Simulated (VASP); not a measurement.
# Na4ICl3: single point with PBE

Crystal: Na4ICl3.

```xyz
8
Lattice="3.7111 0.0000 0.0000 0.0000 3.7111 0.0000 0.0000 0.0000 14.6095" Properties=species:S:1:pos:R:3 pbc="T T T"
Na    0.0000    0.0000   12.5538
Na    0.0000    0.0000    2.0558
Na    0.0000    0.0000    5.5522
Na    0.0000    0.0000    9.0573
I     1.8555    1.8555    0.0000
Cl    1.8555    1.8555    3.7983
Cl    1.8555    1.8555    7.3048
Cl    1.8555    1.8555   10.8112
```

The cell was generated, and may not be a known phase.

| Item | Value |
| --- | --- |
| Program | VASP 6.6.1 |
| Task | single point |
| Functional | PBE |
| Potentials or basis | VASP PAW PBE potentials, release 64 (Na_pv, I, Cl) |
| Cutoff | 500 eV |
| k mesh | 3 × 3 × 1 |
| Occupations | gaussian, width 0.15 eV |
| Spin | no spin polarisation |

| Item | Value |
| --- | --- |
| Pressure | 0.1 GPa |
| Largest force | 0.008 eV/Å |
| Band gap on the k mesh | 1.67 eV (least direct gap 2.05 eV) |

Forces on the atoms (eV/Å):
```
Na   0.000  0.000  0.008
Na   0.000  0.000 -0.008
Na   0.000  0.000 -0.001
Na   0.000  0.000  0.001
I    0.000  0.000  0.000
Cl   0.000  0.000  0.001
Cl   0.000  0.000  0.000
Cl   0.000  0.000 -0.001
```

Stress tensor (GPa, compression positive):
```
0.01 0.00 0.00
0.00 0.01 0.00
0.00 0.00 0.26
```

Levels at points of the mesh, in eV from the valence-band top:
| k point | band 25 | band 26 | band 27 | band 28 | band 29 | band 30 | band 31 | band 32 |
| --- | --- | --- | --- | --- | --- | --- | --- | --- |
| (0.00, 0.00, 0.00) | -2.34 | -2.00 | -0.38 | -0.38 | 1.67 | 2.90 | 3.20 | 4.72 |

It took 37 s on 1 thread of Intel Xeon 8481C (shared host), peak memory 0.27 GiB.

Caveat: the k points lie up to 0.56 Å⁻¹ apart; spin-orbit coupling is left out, which moves the levels of the heavy elements. A k mesh can miss the band edges.
